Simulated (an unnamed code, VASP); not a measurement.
## SnHSeS in VASP and in the unnamed code

The input INCAR:

```
PREC = Accurate
ENCUT = 400
EDIFF = 1E-6
ISMEAR = 0
SIGMA = 0.05
LREAL = False
LASPH = True
NELM = 200
ALGO = Normal
ISIF = 2
LWAVE = False
LCHARG = False
ISPIN = 2
MAGMOM = 0 0 0 1
LORBIT = 11
LDIPOL = True
IDIPOL = 3
DIPOL = 0.5 0.5 0.302
GGA = PE
IVDW = 12
NBANDS = 26
GGA_COMPAT = False
NELMDL = -8
```

KPOINTS

```
Automatic mesh
0
Gamma
  9 9 1
```

POSCAR

```
SnHSeS
1.0
    3.6702597540      0.0000000000      0.0000000000
   -1.8351298770      3.1785381854      0.0000000000
    0.0000000000      0.0000000000     20.3330043968
Sn S Se H
1 1 1 1
Direct
    0.0000000000      0.0000000000      0.2826327887
    0.3333333333      0.6666666667      0.3606453947
    0.3333333333      0.6666666667      0.1967244939
    0.8888888889      0.1111111111      0.3680225633
```

Input for the unnamed code:

```yaml
crystal:
  lattice:
    - [3.670259754, 0.0, 0.0]
    - [-1.835129877, 3.1785381854, 0.0]
    - [0.0, 0.0, 20.3330043968]
  atoms:
    - { symbol: Sn, position: [0.0, 0.0, 0.2826327887] }
    - { symbol: S, position: [0.3333333333, 0.6666666667, 0.3606453947] }
    - { symbol: Se, position: [0.3333333333, 0.6666666667, 0.1967244939] }
    - { symbol: H, position: [0.8888888889, 0.1111111111, 0.3680225633], spin: 1.0 }
basis:
  ecutwfc: 420
kpoints:
  mp_grid: { grid: [9, 9, 1] }
hamiltonian:
  xc: pbe
  dispersion: d3bj
scf:
  occupations: { method: gaussian, width: 0.05 }
output:
  forces: true
  eigenvalues: true
  populations: true
magnetization:
  spin_polarized: true
efield:
  axis: 3
  dipole_correction: true
  ramp_width: 0.04
```

Alike in both runs: task single point; functional PBE; dispersion D3(BJ); k mesh 9 × 9 × 1; occupations gaussian, width 0.05 eV; collinear spin.

|  | VASP | unnamed code |
| --- | --- | --- |
| version | VASP 6.6.1 | unnamed code |
| potentials or method | VASP PAW PBE potentials, release 64 (Sn_d, S, Se, H) | scalar-relativistic, plane waves, PAW |
| plane-wave cutoff (eV) | 400 | 420 |
| valence electrons in the cell | 27 | 37 |

VASP gave:

```
gap on the k mesh at the Fermi level (eV) : none
rms of the force components (eV/Å)        : 1.018
net moment per atom (μB)                  : 0.00
```

Question: Which values does the unnamed code return?

Answer: gap on the k mesh at the Fermi level (eV): none; rms of the force components (eV/Å): 1.020; net moment per atom (μB): 0.00.

Atom by atom the forces differ by 0.004 eV/Å (rms over components). A gap of «none» marks a metal or a gap that the smearing closes. VASP's potentials hold 27 valence electrons a cell and the unnamed code's 37, so a difference there can come from the potentials and not from the codes. The unnamed code's warnings: seeded moment not kept.

Cost of the runs:

- unnamed code: 40 s of wall time on 1 thread of an Arm Neoverse V2, started by `dft run input.yaml --threads 1 --pin off --max-ram 3072MiB --backend cpu --events-out ev --progress --plain --runs-dir out`.

Each run was timed once on a host shared with other jobs, which can slow it. A run may also have computed things that aren't shown. The unnamed code was a development build. These times show the scale of the cost.
